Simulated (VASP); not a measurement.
Crystal: Si3Sn.

```xyz
4
Lattice="2.0239 1.1685 6.6337 -2.0239 1.1685 6.6337 0.0000 -2.3370 6.6337" Properties=species:S:1:pos:R:3 pbc="T T T"
Si    2.0239    1.1685    6.7557
Si    0.0000    0.0000    9.8149
Si    0.0000    0.0000    7.4697
Sn    0.0000    0.0000   17.4200
```

Base run:

```yaml
Program: VASP 6.6.1
Functional: r2SCAN
Potentials_or_basis: VASP PAW PBE potentials, release 64 (Si, Sn_d)
Cutoff: 520 eV
k_mesh: 8 × 8 × 8
Occupations: gaussian, width 0.01 eV
Spin: no spin polarisation
```

Its results: band gap on the k mesh 0.39 eV (least direct gap 0.63 eV); pressure -0.2 GPa; largest force 0.006 eV/Å.

**Question.** The run is repeated on the same cell with these changes: functional from r2SCAN to PBE. What comes out?

**Answer.** Band gap on the k mesh 0.20 eV (least direct gap 0.36 eV); pressure 1.4 GPa; largest force 0.068 eV/Å.

Caveats: spin-orbit coupling is left out, which moves the levels of the heavy elements; the PAW data sets were made with another functional, which shifts forces and pressure a little (at least some runs).

A k mesh can miss the band edges.

Wall time of the runs with 4 atoms in the input: PBE single point, 11 min; r2SCAN single point, 57 min. They ran on one MPI rank of Intel Xeon 8259CL. Launch command: `mpirun -np 1 vasp_std > vasp.out`. Each time covers all that its run computed. The hosts were shared with other jobs, which can slow a run.
